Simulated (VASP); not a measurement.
# AlCo in VASP: a series of runs, part 2 of 2

VASP 6.6.1. The steps go on from the part before.

## 6. Single point, PBEsol (biaxial strain in the a-b plane: +3.0 %)

Input file INCAR:

```
  ALGO = Fast
  EDIFF = 1E-6
  ENCUT = 520
  GGA = PS
  ISIF = 2
  ISMEAR = 0
  LASPH = T
  LCHARG = F
  LREAL = F
  LWAVE = F
  NBANDS = 13
  NELM = 100
  PREC = Accurate
  SIGMA = 0.1
```

Input file KPOINTS:

```
k-points
0
Gamma
  18 18 18
```

Input file POSCAR:

```
AlCo
1.0
    2.9072631039      0.0000000000      0.0000000000
    0.0000000000      2.9072631039      0.0000000000
    0.0000000000      0.0000000000      2.7717789981
Al Co
1 1
Direct
    0.0000000000      0.0000000000      0.0000000000
    0.5000000000      0.5000000000      0.5000000000
```

Potentials or basis: VASP PAW PBE potentials, release 64 (Al, Co).

Command:

```
cat potpaw_PBE.64/Al/POTCAR potpaw_PBE.64/Co/POTCAR > POTCAR
mpirun -np 1 vasp_std > vasp.out
```

OUTCAR:

```text
EDIFF = 1E-6
   ENCUT = 520
   GGA = PS
   ISIF = 2
   ISMEAR = 0
   LASPH = T
   LREAL = F
   NELM = 100
   PREC = Accurate

 ion  position               nearest neighbor table
   1  0.000  0.000  0.000-   2 2.48   2 2.48   2 2.48   2 2.48   2 2.48   2 2.48   2 2.48   2 2.48

   2  0.500  0.500  0.500-   1 2.48   1 2.48   1 2.48   1 2.48   1 2.48   1 2.48   1 2.48   1 2.48

  LATTYP: Found a simple tetragonal cell.
 ALAT       =     2.9072631039
 C/A-ratio  =     0.9533980583

  Lattice vectors:

 A1 = (   2.9072631039,   0.0000000000,   0.0000000000)
 A2 = (   0.0000000000,   2.9072631039,   0.0000000000)
 A3 = (   0.0000000000,   0.0000000000,   2.7717789981)

Analysis of symmetry for initial positions (statically):
=====================================================================
 Subroutine PRICEL returns:
 Original cell was already a primitive cell.

 Routine SETGRP: Setting up the symmetry group for a
 simple tetragonal supercell.

 Subroutine GETGRP returns: Found 16 space group operations
 (whereof 16 operations were pure point group operations)
 out of a pool of 16 trial point group operations.

[... 177 lines left out ...]
      5       9.5590      2.00000
      6       9.5590      2.00000
      7      15.6209      0.00000
      8      15.6209      0.00000
      9      17.3767      0.00000
     10      18.8144      0.00000
     11      19.0629      0.00000
     12      25.2923      0.00000
     13      31.0293      0.00000
[... 354 lines left out ...]
  band No.  band energies     occupation
      1       1.4677      2.00000
      2       6.1012      2.00000
      3       7.7670      2.00000
      4       8.5627      2.00000
      5       9.0229      2.00000
      6       9.5451      2.00000
      7      10.7992      0.00000
      8      16.0748      0.00000
      9      19.7540      0.00000
     10      19.9953      0.00000
     11      22.7915      0.00000
     12      24.5925      0.00000
     13      25.5214      0.00000

 [... further k-points ...]

------------------------ aborting loop because EDIFF is reached ----------------------------------------

  FORCE on cell =-STRESS in cart. coord.  units (eV):
  Direction    XX          YY          ZZ          XY          YZ          ZX
  --------------------------------------------------------------------------------------
  -------------------------------------------------------------------------------------
  Total       -1.4548625     -1.4548625     -0.1296964      0.0000000      0.0000000      0.0000000
  in kB      -99.4959163    -99.4959163     -8.8697477      0.0000000      0.0000000      0.0000000
  external PRESSURE =     -69.2871934 kB  Pullay stress =       0.0000000 kB

 VOLUME and BASIS-vectors are now :
 -----------------------------------------------------------------------------
  energy-cutoff  :      520.00
  volume of cell :       23.43
      direct lattice vectors                 reciprocal lattice vectors
     2.907263104  0.000000000  0.000000000     0.343966117  0.000000000  0.000000000
     0.000000000  2.907263104  0.000000000     0.000000000  0.343966117  0.000000000
     0.000000000  0.000000000  2.771778998     0.000000000  0.000000000  0.360779124

 POSITION                                       TOTAL-FORCE (eV/Angst)
 -----------------------------------------------------------------------------------
      0.00000      0.00000      0.00000         0.000000      0.000000      0.000000
      1.45363      1.45363      1.38589         0.000000      0.000000      0.000000
 -----------------------------------------------------------------------------------
    total drift:                                0.000000     -0.000000     -0.000000

  FREE ENERGIE OF THE ION-ELECTRON SYSTEM (eV)
  ---------------------------------------------------
  free  energy   TOTEN  =       -13.0415529118 eV

  energy  without entropy=      -13.0359524220  energy(sigma->0) =      -13.03875267
```

OSZICAR:

```text
N       E                     dE             d eps       ncg     rms          rms(c)
DAV:   1     0.352912069399E+02    0.35291E+02   -0.52396E+03 14454   0.971E+02
DAV:   2    -0.133029492700E+02   -0.48594E+02   -0.44227E+02 14980   0.171E+02
DAV:   3    -0.149098611287E+02   -0.16069E+01   -0.15946E+01 17398   0.361E+01
DAV:   4    -0.149344633957E+02   -0.24602E-01   -0.24595E-01 16907   0.404E+00
DAV:   5    -0.149352910785E+02   -0.82768E-03   -0.82766E-03 17835   0.801E-01    0.132E+01
RMM:   6    -0.181975997459E+02   -0.32623E+01   -0.18808E+01 16965   0.561E+01    0.198E+01
RMM:   7    -0.130709665891E+02    0.51266E+01   -0.55862E+00 15210   0.292E+01    0.261E+00
RMM:   8    -0.130551786212E+02    0.15788E-01   -0.44927E-02 15626   0.168E+00    0.124E+00
RMM:   9    -0.130653552979E+02   -0.10177E-01   -0.53459E-02 17268   0.195E+00    0.136E+00
RMM:  10    -0.130416630400E+02    0.23692E-01   -0.22267E-02 16655   0.201E+00    0.146E-01
RMM:  11    -0.130417837816E+02   -0.12074E-03   -0.11182E-03 18670   0.229E-01    0.157E-01
RMM:  12    -0.130415438644E+02    0.23992E-03   -0.44293E-04 19601   0.187E-01    0.282E-02
RMM:  13    -0.130415564376E+02   -0.12573E-04   -0.11002E-04 19338   0.719E-02    0.308E-02
RMM:  14    -0.130415521950E+02    0.42426E-05   -0.20382E-05 20028   0.390E-02    0.505E-03
RMM:  15    -0.130415533227E+02   -0.11277E-05   -0.59395E-06 16895   0.175E-02    0.802E-03
RMM:  16    -0.130415529118E+02    0.41094E-06   -0.11457E-06 11192   0.954E-03
   1 F= -.13041553E+02 E0= -.13038753E+02  d E =-.560049E-02
```

Run time: 2.4 min. Hardware: 1 thread of AMD EPYC 7R43 (Zen 3), shared host; peak memory 0.25 GiB.

Results:

| Quantity | Value |
| --- | --- |
| Free energy | -13.0416 eV |
| Pressure | -6.9 GPa |
| Band gap on the k mesh | zero (bands 6 and 7 overlap by 2.67 eV) |

Levels at points of the mesh, in eV from the Fermi level:
```
           k point  band 4  band 5  band 6  band 7  band 8  band 9
(0.00, 0.00, 0.00)   -0.88   -0.68   -0.68    5.38    5.38    7.14
(0.50, 0.00, 0.00)   -1.75   -1.39   -0.59    0.06    8.38    9.98
(0.50, 0.50, 0.00)   -2.81   -1.23   -1.23   -0.31    2.11    3.18
(0.00, 0.00, 0.50)   -1.71   -1.71   -0.73    0.50    8.47   10.14
(0.50, 0.00, 0.50)   -2.33   -1.51   -1.48   -0.17    2.59    3.62
(0.50, 0.50, 0.50)   -0.25   -0.07    2.37    2.37    2.54    4.09
```

Caveat: the cell differs from its parent crystal (biaxial strain in the a-b plane: +3.0 %); the cell stands under tension; the PAW data sets were made with another functional, which shifts forces and pressure a little; the run has no spin polarisation. Spin polarisation is off, so any magnetic state and its effect on volume and gap are missing.

## 7. Overview

```csv
cell,k mesh,smearing,gap on the mesh (eV),pressure (GPa)
"a = 2.823 Å, 2 atoms, atomic positions A",22 × 22 × 22,gaussian 0.15 eV,none,0.1
"a = 2.823 Å, 2 atoms, atomic positions A",24 × 24 × 24,gaussian 0.15 eV,none,0.1
"a = 4.889 Å, angles 109.5°, 8 atoms, atomic positions B",16 × 16 × 16,gaussian 0.15 eV,none,-0.1
"a = 2.907, b = 2.907, c = 2.764 Å, 2 atoms, atomic positions A",18 × 18 × 18,gaussian 0.1 eV,none,-6.5
"a = 2.907, b = 2.907, c = 2.772 Å, 2 atoms, atomic positions A",18 × 18 × 18,gaussian 0.1 eV,none,-6.9
```

Alike in all rows: task single point; level PBEsol; potentials or basis VASP PAW PBE potentials, release 64 (Al, Co); no spin polarisation; cutoff (eV) 520.

Caveats: the PAW data sets were made with another functional, which shifts forces and pressure a little; the run has no spin polarisation; the cell stands under tension (at least some runs).

Absolute energies hang on the potentials; compare differences alone.
